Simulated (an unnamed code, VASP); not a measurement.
One calculation of BaTiO3, two programs

Contents of POSCAR:

```
BaTiO3
1.0
    4.0335816637      0.0000000000      0.0000000000
    0.0000000000      4.0335816637      0.0000000000
    0.0000000000      0.0000000000      4.0335816637
Ba Ti O
1 1 3
Direct
    0.5000000000      0.5000000000      0.5000000000
    0.0000000000      0.0000000000      0.0000000000
    0.5000000000      0.0000000000      0.0000000000
    0.0000000000      0.5000000000      0.0000000000
    0.0000000000      0.0000000000      0.5000000000
```

File INCAR.step1:

```
PREC = Accurate ; ENCUT = 520
ISMEAR = 0 ; SIGMA = 0.02
LREAL = False ; LASPH = True
NELM = 100 ; NBANDS = 28
GGA = PE ; ALGO = Normal
EDIFF = 1E-4 ; LWAVE = True
LCHARG = False
```

The input INCAR.step2:

```
PREC = Accurate ; ENCUT = 520
EDIFF = 1E-6 ; ISMEAR = 0
SIGMA = 0.02 ; LREAL = False
LASPH = True ; NELM = 100
ALGO = Normal ; ISIF = 2
LWAVE = False ; LCHARG = False
METAGGA = R2SCAN ; LMIXTAU = True
NBANDS = 28 ; ISTART = 1
```

KPOINTS

```
regular mesh
0
Gamma
  8 8 8
```

Input for the unnamed code:

```yaml
crystal:
  lattice:
    - [4.0335816637, 0.0, 0.0]
    - [0.0, 4.0335816637, 0.0]
    - [0.0, 0.0, 4.0335816637]
  atoms:
    - { symbol: Ba, position: [0.5, 0.5, 0.5] }
    - { symbol: Ti, position: [0.0, 0.0, 0.0] }
    - { symbol: O, position: [0.5, 0.0, 0.0] }
    - { symbol: O, position: [0.0, 0.5, 0.0] }
    - { symbol: O, position: [0.0, 0.0, 0.5] }
basis:
  ecutwfc: 500
kpoints:
  mp_grid: { grid: [8, 8, 8] }
hamiltonian:
  xc: r2scan
scf:
  occupations: { method: gaussian, width: 0.02 }
output:
  forces: true
  stress: true
  eigenvalues: true
```

Alike in both runs: task single point; functional r2SCAN; k mesh 8 × 8 × 8; occupations gaussian, width 0.02 eV; no spin polarisation.

|  | VASP | unnamed code |
| --- | --- | --- |
| version | VASP 6.6.1 | unnamed code |
| potentials or method | VASP PAW PBE potentials, release 64 (Ba_sv, Ti_sv, O) | scalar-relativistic, plane waves, PAW |
| plane-wave cutoff (eV) | 520 | 500 |
| valence electrons in the cell | 40 | 40 |

VASP gave:

| Quantity | Value |
| --- | --- |
| gap on the k mesh at the Fermi level (eV) | 2.08 |
| least direct gap on the mesh (eV) | 2.26 |
| pressure (GPa) | -3.2 |

What did the unnamed code give for the same quantities?

gap on the k mesh at the Fermi level (eV): 2.10; least direct gap on the mesh (eV): 2.24; pressure (GPa): -5.0.

VASP's potentials were made for PBE, not for r2SCAN.

Neither program's run includes spin-orbit coupling.

Cost of the runs:

|  | unnamed code | VASP |
| --- | --- | --- |
| wall time | 4 s | not given |
| run on | 1 thread | 1 core |
| processor | Intel Xeon 6975P-C (Granite Rapids) | Intel Xeon Platinum 8488C (Sapphire Rapids) |
| launch command | `dft run input.yaml --threads 1 --pin off --max-ram 2560MiB --backend cpu --events-out ev --progress --plain --runs-dir out` | `mpirun -np 1 vasp_std > vasp.out` |

Each time is that of a single run on a host shared with other jobs, which can slow it. A time includes anything else that the run computed. The unnamed code was a development build.
